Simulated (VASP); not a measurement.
# C (R-3m) in VASP: further runs

C is run at these levels: r2SCAN; tasks: single point.

Program: VASP 6.6.1. These are calculated values, not measurements. Logs are shortened: lines on timing, memory, paths and dates and some standing lists are left out, and cuts for length are marked.

### 1 The cell of the first run

The structure is trigonal, space group R-3m (No. 166). The conventional cell has a = 5.735 Å, b = 5.735 Å, c = 14.672 Å, α = 90.00°, β = 90.00°, γ = 120.00°. Within 2.6 Å of C (site symmetry m) lie 6 C at 1.95 to 2.11 Å. C (site symmetry m) has 7 C at 2.08 to 2.35 Å within 2.8 Å.

### 2 Single point, r2SCAN

POSCAR

```
C
1.0
    2.8676954686      1.6556647507      4.8905740518
   -2.8676954686      1.6556647507      4.8905740518
    0.0000000000     -3.3113295014      4.8905740518
C
12
Direct
    0.0101900000      0.6536100000      0.0101900000
    0.0101900000      0.0101900000      0.6536100000
    0.6536100000      0.0101900000      0.0101900000
    0.9898100000      0.3463900000      0.9898100000
    0.3463900000      0.9898100000      0.9898100000
    0.9898100000      0.9898100000      0.3463900000
    0.2211800000      0.6306000000      0.2211800000
    0.2211800000      0.2211800000      0.6306000000
    0.6306000000      0.2211800000      0.2211800000
    0.7788200000      0.3694000000      0.7788200000
    0.3694000000      0.7788200000      0.7788200000
    0.7788200000      0.7788200000      0.3694000000
```

INCAR.step1

```
SYSTEM = C
PREC = Accurate
ENCUT = 520
ISMEAR = 0
SIGMA = 0.1
LREAL = .False.
LASPH = .True.
NELM = 100
NBANDS = 36
GGA = PE
ALGO = Normal
EDIFF = 1E-4
LWAVE = .True.
LCHARG = .False.
```

INCAR.step2

```
SYSTEM = C
PREC = Accurate
ENCUT = 520
EDIFF = 1E-6
ISMEAR = 0
SIGMA = 0.1
LREAL = .False.
LASPH = .True.
NELM = 100
ALGO = Normal
ISIF = 2
LWAVE = .False.
LCHARG = .False.
METAGGA = R2SCAN
LMIXTAU = .True.
NBANDS = 36
ISTART = 1
```

KPOINTS

```
regular mesh
0
Gamma
  6 6 6
  0 0 0
```

Potentials or basis: VASP PAW PBE potentials, release 64 (C).

The run is started by

```sh
$ cat potpaw_PBE.64/C/POTCAR > POTCAR
$ cp INCAR.step1 INCAR
$ mpirun -np 1 vasp_std > vasp.out
$ cp INCAR.step2 INCAR
$ mpirun -np 1 vasp_std > vasp.out
```

OUTCAR:

```text
SYSTEM = C
   PREC = Accurate
   ENCUT = 520
   EDIFF = 1E-6
   ISMEAR = 0
   LREAL = .False.
   LASPH = .True.
   NELM = 100
   ISIF = 2
   METAGGA = R2SCAN
   ISTART = 1

 ion  position               nearest neighbor table
   1  0.010  0.654  0.010-   4 1.95   2 2.05   3 2.05
   2  0.010  0.010  0.654-   6 1.95   3 2.05   1 2.05
   3  0.654  0.010  0.010-   5 1.95   2 2.05   1 2.05
   4  0.990  0.346  0.990-   1 1.95   6 2.05   5 2.05
   5  0.346  0.990  0.990-   3 1.95   6 2.05   4 2.05
   6  0.990  0.990  0.346-   2 1.95   4 2.05   5 2.05
   7  0.221  0.631  0.221-
   8  0.221  0.221  0.631-
   9  0.631  0.221  0.221-
  10  0.779  0.369  0.779-
  11  0.369  0.779  0.779-
  12  0.779  0.779  0.369-

  LATTYP: Found a trigonal (rhomboedric) cell.
 ALAT       =     5.9061508297
 COS(alpha) =     0.5284942553

  Lattice vectors:

 A1 = (   2.8676954686,   1.6556647507,   4.8905740518)
 A2 = (  -2.8676954686,   1.6556647507,   4.8905740518)
 A3 = (   0.0000000000,  -3.3113295014,   4.8905740518)

Analysis of symmetry for initial positions (statically):
=====================================================================
 Subroutine PRICEL returns:
 Original cell was already a primitive cell.

 Routine SETGRP: Setting up the symmetry group for a
 trigonal (rhombohedral) supercell.

 Subroutine GETGRP returns: Found 12 space group operations
 (whereof 12 operations were pure point group operations)
 out of a pool of 12 trial point group operations.

The static configuration has the point symmetry D_3d.

Analysis of symmetry for dynamics (positions and initial velocities):
=====================================================================
 Subroutine PRICEL returns:
 Original cell was already a primitive cell.

 Routine SETGRP: Setting up the symmetry group for a
 trigonal (rhombohedral) supercell.

 Subroutine GETGRP returns: Found 12 space group operations
 (whereof 12 operations were pure point group operations)
 out of a pool of 12 trial point group operations.

The dynamic configuration has the point symmetry D_3d.

 Subroutine INISYM returns: Found 12 space group operations
 (whereof 12 operations are pure point group operations),
 and found     1 'primitive' translations

----------------------------------------------------------------------------------------

                                     Primitive cell

  volume of cell :     139.3210

  direct lattice vectors                    reciprocal lattice vectors
     2.867695469  1.655664751  4.890574052     0.174356031  0.100664501  0.068158325
    -2.867695469  1.655664751  4.890574052    -0.174356031  0.100664501  0.068158325
     0.000000000 -3.311329501  4.890574052     0.000000000 -0.201329003  0.068158325

  length of vectors
     5.906150830  5.906150830  5.906150830     0.212553345  0.212553345  0.212553345

  position of ions in fractional coordinates (direct lattice)
     0.010190000  0.653610000  0.010190000
     0.010190000  0.010190000  0.653610000
     0.653610000  0.010190000  0.010190000
     0.989810000  0.346390000  0.989810000
     0.346390000  0.989810000  0.989810000
     0.989810000  0.989810000  0.346390000
     0.221180000  0.630600000  0.221180000
     0.221180000  0.221180000  0.630600000
     0.630600000  0.221180000  0.221180000
     0.778820000  0.369400000  0.778820000
     0.369400000  0.778820000  0.778820000
     0.778820000  0.778820000  0.369400000

  ion indices of the primitive-cell ions
   primitive index   ion index
                 1           1
                 2           2
                 3           3
                 4           4
                 5           5
                 6           6
                 7           7
                 8           8
                 9           9
                10          10
                11          11
                12          12

----------------------------------------------------------------------------------------

 KPOINTS: regular mesh

Automatic generation of k-mesh.
 Grid dimensions read from file:
 generate k-points for:    6    6    6

 Generating k-lattice:

  Cartesian coordinates                     Fractional coordinates (reciprocal lattice)
     0.029059338  0.016777417  0.011359721     0.166666667 -0.000000000 -0.000000000
    -0.029059338  0.016777417  0.011359721    -0.000000000  0.166666667 -0.000000000
     0.000000000 -0.033554834  0.011359721    -0.000000000 -0.000000000  0.166666667

  Length of vectors
     0.035425558  0.035425558  0.035425558

  Shift w.r.t. Gamma in fractional coordinates (k-lattice)
     0.000000000  0.000000000  0.000000000

 Subroutine IBZKPT returns following result:
 ===========================================

 Found     32 irreducible k-points:

 Following reciprocal coordinates:
            Coordinates               Weight
  0.000000  0.000000  0.000000      1.000000
  0.166667 -0.000000 -0.000000      6.000000
  0.333333 -0.000000  0.000000      6.000000
  0.500000 -0.000000  0.000000      3.000000
  0.166667  0.166667 -0.000000      6.000000
  0.333333  0.166667  0.000000     12.000000
[... 16 lines left out ...]
  0.500000  0.500000  0.166667      6.000000
 -0.333333  0.500000  0.166667     12.000000
 [... further k-points ...]
   k-points           NKPTS =     32   k-points in BZ     NKDIM =     32   number of bands    NBANDS=     36
   number of dos      NEDOS =    301   number of ions     NIONS =     12
   total plane-waves  NPLWV = 110592
   dimension x,y,z NGX =    48 NGY =   48 NGZ =   48
   dimension x,y,z NGXF=    96 NGYF=   96 NGZF=   96
   ions per type =              12
   NGX,Y,Z   is equivalent  to a cutoff of  13.51, 13.51, 13.51 a.u.
   NGXF,Y,Z  is equivalent  to a cutoff of  27.02, 27.02, 27.02 a.u.
 SYSTEM =  C
   PREC   = accura    normal or accurate (medium, high low for compatibility)
   ISTART =      1    job   : 0-new  1-cont  2-samecut
   ICHARG =      0    charge: 1-file 2-atom 10-const
   ISPIN  =      1    spin polarized calculation?
   LNONCOLLINEAR =      F non collinear calculations
   LSORBIT =      F    spin-orbit coupling
   LASPH  =      T    aspherical Exc in radial PAW
   ENCUT  =  520.0 eV  38.22 Ry    6.18 a.u.  10.98 10.98 10.98*2*pi/ulx,y,z
   NELM   =    100;   NELMIN=  2; NELMDL=  0     # of ELM steps
   EDIFF  = 0.1E-05   stopping-criterion for ELM
   LREAL  =      F    real-space projection
   EDIFFG = 0.1E-04   stopping-criterion for IOM
   NSW    =      0    number of steps for IOM
   IBRION =     -1    ionic relax: 0-MD 1-quasi-New 2-CG
   NFREE  =      0    steps in history (QN), initial steepest desc. (CG)
   ISIF   =      2    stress and relaxation
   ISYM   =      2    0-nonsym 1-usesym 2-fastsym
   POTIM  = 0.5000    time-step for ionic-motion
   TEBEG  =    0.0;   TEEND  =   0.0 temperature during run
   PSTRESS=    0.0 pullay stress
   NELECT =      48.0000    total number of electrons
   NUPDOWN=      -1.0000    fix difference up-down
   EMIN   =  10.00;   EMAX   =-10.00  energy-range for DOS
   EFERMI =   0.00;   METHOD = LEGACY
   ISMEAR =     0;   SIGMA  =   0.10  broadening in eV -4-tet -1-fermi 0-gaus
   EFERMI_NEDOS =   21; number of points for ismear=-14 and -15
   IALGO  =     38    algorithm
   IMIX   =      4    mixing-type and parameters
     AMIX     =   0.40;   BMIX     =  1.00
     AMIX_MAG =   1.60;   BMIX_MAG =  1.00
  volume/ion in A,a.u.               =      11.61        78.35
  Fermi-wavevector in a.u.,A,eV,Ry     =   1.147668  2.168779 17.920813  1.317143
  Thomas-Fermi vector in A             =   2.284347
   LORBIT       =      0    0 simple, 1 ext, 2 COOP (PROOUT), +10 PAW based schemes
   METAGGA = R2SCAN    functional components
   LHFCALC =     F    Hartree Fock is set to
   AEXX    =    0.0000 exact exchange contribution
   IVDW    =     0    specifies the selected vdW correction
   LEPSILON=     F    determine dielectric tensor
   LRPA    =     F    only Hartree local field effects (RPA)
 non-spin polarized calculation
 Gauss-broadening in eV      SIGMA  =   0.10
  energy-cutoff  :      520.00
  volume of cell :      139.32
 maximum number of plane-waves:      3804
 NGX is ok and might be reduce to    48

 number of electron      48.0000000 magnetization

 Free energy of the ion-electron system (eV)
  ---------------------------------------------------
  ext. energy  EPLUGINS =         0.00000000
  ---------------------------------------------------
  free energy    TOTEN  =       -68.62799036 eV

  energy without entropy =      -68.59173541  energy(sigma->0) =      -68.60986288

 E-fermi :   3.0551     XC(G=0): -10.6312

 val. band max:        3.0499601512   @ k =   0.5000   0.3333   0.1667
 cond. band min:       3.0887485471   @ k =   0.0000   0.0000   0.0000
 fundamental gap:      0.0387883960
 Fermi energy:         3.0551383573

 k-point     1 :       0.0000    0.0000    0.0000
  band No.  band energies     occupation
      1     -14.3579      2.00000
      2     -10.7163      2.00000
      3     -10.3232      2.00000
      4     -10.3232      2.00000
      5      -9.1354      2.00000
      6      -8.6285      2.00000
[... 28 lines left out ...]
     35       6.1826      0.00000
     36       6.1829      0.00000

 k-point     2 :       0.1667   -0.0000   -0.0000
  band No.  band energies     occupation
      1     -14.2534      2.00000
      2     -10.9634      2.00000
      3     -10.6764      2.00000
      4     -10.3895      2.00000
      5      -8.9021      2.00000
      6      -8.6256      2.00000
[... 28 lines left out ...]
     35       6.1977      0.00000
     36       6.2178      0.00000

 k-point     3 :       0.3333   -0.0000    0.0000
  band No.  band energies     occupation
      1     -13.9902      2.00000
      2     -11.6341      2.00000
      3     -10.9562      2.00000
      4     -10.5052      2.00000
      5      -8.7031      2.00000
      6      -8.6482      2.00000
[... 28 lines left out ...]
     35       6.1058      0.00000
     36       6.1954      0.00000

 k-point     4 :       0.5000   -0.0000    0.0000
  band No.  band energies     occupation
      1     -13.8077      2.00000
      2     -12.0002      2.00000
      3     -11.0421      2.00000
      4     -10.5564      2.00000
      5      -8.7107      2.00000
      6      -8.6681      2.00000
[... 28 lines left out ...]
     35       6.1125      0.00000
     36       6.1794      0.00000

 k-point     5 :       0.1667    0.1667   -0.0000
  band No.  band energies     occupation
      1     -14.2171      2.00000
      2     -11.0720      2.00000
      3     -10.6514      2.00000
      4     -10.5789      2.00000
      5      -8.9143      2.00000
      6      -8.3376      2.00000
[... 655 lines left out ...]
 k-point    22 :      -0.1667    0.3333    0.1667
  band No.  band energies     occupation
      1     -13.7783      2.00000
      2     -11.6274      2.00000
      3     -11.4252      2.00000
      4     -10.9751      2.00000
      5      -8.5145      2.00000
      6      -8.1606      2.00000
[... 28 lines left out ...]
     35       6.6167      0.00000
     36       6.7992      0.00000

 k-point    23 :       0.5000    0.5000    0.1667
  band No.  band energies     occupation
      1     -13.6209      2.00000
      2     -12.1084      2.00000
      3     -11.3747      2.00000
      4     -10.9968      2.00000
      5      -8.6413      2.00000
      6      -7.9739      2.00000
[... 28 lines left out ...]
     35       6.6403      0.00000
     36       6.7909      0.00000

 k-point    24 :      -0.3333    0.5000    0.1667
  band No.  band energies     occupation
      1     -13.5487      2.00000
      2     -12.0309      2.00000
      3     -11.4931      2.00000
      4     -11.1787      2.00000
      5      -8.4868      2.00000
      6      -7.8668      2.00000
[... 28 lines left out ...]
     35       6.8146      0.00000
     36       7.0753      0.00000

 [... further k-points ...]

------------------------ aborting loop because EDIFF is reached ----------------------------------------

  FORCE on cell =-STRESS in cart. coord.  units (eV):
  Direction    XX          YY          ZZ          XY          YZ          ZX
  --------------------------------------------------------------------------------------
  -------------------------------------------------------------------------------------
  Total      -23.7090480    -23.7090480    -22.4527487      0.0000000      0.0000000      0.0000000
  in kB     -272.6516785   -272.6516785   -258.2043629      0.0000000      0.0000000      0.0000000
  external PRESSURE =    -267.8359066 kB  Pullay stress =       0.0000000 kB

 VOLUME and BASIS-vectors are now :
 -----------------------------------------------------------------------------
  energy-cutoff  :      520.00
  volume of cell :      139.32
      direct lattice vectors                 reciprocal lattice vectors
     2.867695469  1.655664751  4.890574052     0.174356031  0.100664501  0.068158325
    -2.867695469  1.655664751  4.890574052    -0.174356031  0.100664501  0.068158325
     0.000000000 -3.311329501  4.890574052     0.000000000 -0.201329003  0.068158325

 POSITION                                       TOTAL-FORCE (eV/Angst)
 -----------------------------------------------------------------------------------
     -1.84513      1.06529      3.29620        -1.151409      0.664766     -0.149451
      0.00000     -2.13058      3.29620        -0.000000     -1.329533     -0.149451
      1.84513      1.06529      3.29620         1.151409      0.664766     -0.149451
      1.84513     -1.06529     11.37552         1.151409     -0.664766      0.149451
     -1.84513     -1.06529     11.37552        -1.151409     -0.664766      0.149451
      0.00000      2.13058     11.37552        -0.000000      1.329533      0.149451
     -1.17409      0.67786      5.24739        -1.300599      0.750901     -0.475285
      0.00000     -1.35572      5.24739        -0.000000     -1.501803     -0.475285
      1.17409      0.67786      5.24739         1.300599      0.750901     -0.475285
      1.17409     -0.67786      9.42433         1.300599     -0.750901      0.475285
     -1.17409     -0.67786      9.42433        -1.300599     -0.750901      0.475285
      0.00000      1.35572      9.42433        -0.000000      1.501803      0.475285
 -----------------------------------------------------------------------------------
    total drift:                               -0.000000     -0.000000     -0.000000

  FREE ENERGIE OF THE ION-ELECTRON SYSTEM (eV)
  ---------------------------------------------------
  free  energy   TOTEN  =       -68.6279903568 eV

  energy  without entropy=      -68.5917354091  energy(sigma->0) =      -68.60986288
```

Run time: 22 min. Hardware: 1 thread of Intel Xeon 8259CL, shared host; peak memory 0.4 GiB.

What came out:

| Property | Result |
| --- | --- |
| Free energy | -68.6280 eV |
| Pressure | -26.8 GPa |
| Largest force | 1.575 eV/Å |
| Band gap on the k mesh | zero (bands 24 and 25 overlap by 0.48 eV) |

Forces on the atoms (eV/Å):
```
C   -1.151  0.665 -0.149
C    0.000 -1.330 -0.149
C    1.151  0.665 -0.149
C    1.151 -0.665  0.149
C   -1.151 -0.665  0.149
C    0.000  1.330  0.149
C   -1.301  0.751 -0.475
C    0.000 -1.502 -0.475
C    1.301  0.751 -0.475
C    1.301 -0.751  0.475
C   -1.301 -0.751  0.475
C    0.000  1.502  0.475
```

Stress tensor (GPa, compression positive):
```
-27.27   0.00   0.00
  0.00 -27.27   0.00
  0.00   0.00 -25.82
```

Caveat: the cell stands under tension; the PAW data sets were made with another functional, which shifts forces and pressure a little.

### 3 Single point, r2SCAN

This run uses another cell than the first one, of 12.59 Å³/atom.

POSCAR

```
C
1.0
    2.5535380912      1.4742859044      6.6895959719
   -2.5535380912      1.4742859044      6.6895959719
    0.0000000000     -2.9485718087      6.6895959719
C
12
Direct
   -0.0757383767      0.6512564370     -0.0757383767
   -0.0757383767     -0.0757383767      0.6512564370
    0.6512564370     -0.0757383767     -0.0757383767
    1.0757383767      0.3487435630      1.0757383767
    0.3487435630      1.0757383767      1.0757383767
    1.0757383767      1.0757383767      0.3487435630
    0.1514258785      0.6963985067      0.1514258785
    0.1514258785      0.1514258785      0.6963985067
    0.6963985067      0.1514258785      0.1514258785
    0.8485741215      0.3036014933      0.8485741215
    0.3036014933      0.8485741215      0.8485741215
    0.8485741215      0.8485741215      0.3036014933
```

INCAR.step1

```
SYSTEM = C
PREC = Accurate
ENCUT = 520
ISMEAR = 0
SIGMA = 0.1
LREAL = .FALSE.
LASPH = .TRUE.
NELM = 80
NBANDS = 36
GGA = PE
ALGO = Normal
EDIFF = 1E-4
LWAVE = .TRUE.
LCHARG = .FALSE.
```

INCAR.step2

```
SYSTEM = C
PREC = Accurate
ENCUT = 520
EDIFF = 1E-6
ISMEAR = 0
SIGMA = 0.1
LREAL = .FALSE.
LASPH = .TRUE.
NELM = 80
ALGO = Normal
ISIF = 2
LWAVE = .FALSE.
LCHARG = .FALSE.
METAGGA = R2SCAN
LMIXTAU = .TRUE.
NBANDS = 36
ISTART = 1
```

KPOINTS

```
regular mesh
0
G
  6 6 6
  0 0 0
```

Potentials or basis: VASP PAW PBE potentials, release 64 (C).

The run is started by

```sh
$ cat potpaw_PBE.64/C/POTCAR > POTCAR
$ cp INCAR.step1 INCAR
$ mpirun -np 1 vasp_std > vasp.out
$ cp INCAR.step2 INCAR
$ mpirun -np 1 vasp_std > vasp.out
```

Wall time 48 min (1 thread of Intel Xeon 8259CL, shared host); peak memory 0.46 GiB.

It converged, with:

| Item | Value |
| --- | --- |
| Free energy | -100.0140 eV |
| Pressure | 0.5 GPa |
| Largest force | 0.137 eV/Å |
| Band gap on the k mesh | zero (bands 24 and 25 overlap by 0.02 eV) |

Forces on the atoms (eV/Å):
```
C    0.118 -0.068 -0.002
C    0.000  0.137 -0.002
C   -0.118 -0.068 -0.002
C   -0.118  0.068  0.002
C    0.118  0.068  0.002
C    0.000 -0.137  0.002
C    0.079 -0.046 -0.004
C    0.000  0.092 -0.004
C   -0.079 -0.046 -0.004
C   -0.079  0.046  0.004
C    0.079  0.046  0.004
C    0.000 -0.092  0.004
```

Stress tensor (GPa, compression positive):
```
0.70 0.00 0.00
0.00 0.70 0.00
0.00 0.00 0.11
```

Levels at points of the mesh, in eV from the Fermi level:
| k point | band 20 | band 21 | band 22 | band 23 | band 24 | band 25 | band 26 | band 27 | band 28 | band 29 |
| --- | --- | --- | --- | --- | --- | --- | --- | --- | --- | --- |
| (0.00, 0.00, 0.00) | -1.83 | -1.59 | -1.59 | -0.36 | -0.36 | 0.41 | 0.41 | 3.48 | 3.48 | 4.25 |
| (0.50, 0.00, 0.00) | -3.13 | -2.34 | -1.80 | -0.53 | -0.05 | 0.38 | 1.21 | 3.11 | 3.37 | 3.61 |
| (0.50, 0.50, 0.00) | -3.11 | -2.38 | -2.07 | -0.20 | -0.02 | 0.38 | 1.20 | 2.91 | 3.38 | 3.69 |
| (0.50, 0.50, 0.50) | -1.85 | -1.78 | -1.78 | 0.01 | 0.01 | 0.35 | 0.35 | 3.50 | 3.50 | 4.09 |

Caveat: the PAW data sets were made with another functional, which shifts forces and pressure a little.

The gap in the log of VASP goes by the Fermi energy; the results here count the filled bands.